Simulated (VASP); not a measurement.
GaSnH3, 5 atoms in the cell. Symmetry: Pm-3m, No. 221, cubic system. Conventional cell: a = 4.150 Å, b = 4.150 Å, c = 4.150 Å, α = 90.00°, β = 90.00°, γ = 90.00°. Ga (site symmetry m-3m) has 12 H at 2.93 Å and 8 Sn at 3.59 Å within 3.9 Å. Sn (site symmetry m-3m) has 6 H at 2.07 Å within 2.7 Å. Within 2.7 Å of H (site symmetry 4/mmm) lie 2 Sn at 2.07 Å. 

* Program: VASP 6.6.1
* Task: single point
* Functional: PBE
* Potentials or basis: VASP PAW PBE potentials, release 64 (Ga_d, Sn_d, H)
* Cutoff: 500 eV
* k mesh: 10 × 10 × 10
* Occupations: gaussian, width 0.1 eV
* Spin: no spin polarisation
* Dipole correction: no
* Further INCAR settings: ALGO = Normal; EDIFF = 1e-06; NBANDS = 23

Potentials or basis: VASP PAW PBE potentials, release 64 (Ga_d, Sn_d, H).

Launch:

```console
$ cat potpaw_PBE.64/Ga_d/POTCAR potpaw_PBE.64/Sn_d/POTCAR potpaw_PBE.64/H/POTCAR > POTCAR
$ mpirun -np 1 vasp_std > vasp.out
```

Hardware: 1 thread of Intel(R) Xeon(R) Processor (Emerald Rapids), with other jobs on the host.

Problem. How long does it take, and how much memory?

Solution. Wall time 52 s on 1 thread of Intel(R) Xeon(R) Processor (Emerald Rapids), with other jobs on the host, peak memory 0.23 GiB. Counts: scf iterations 13, k points 56.
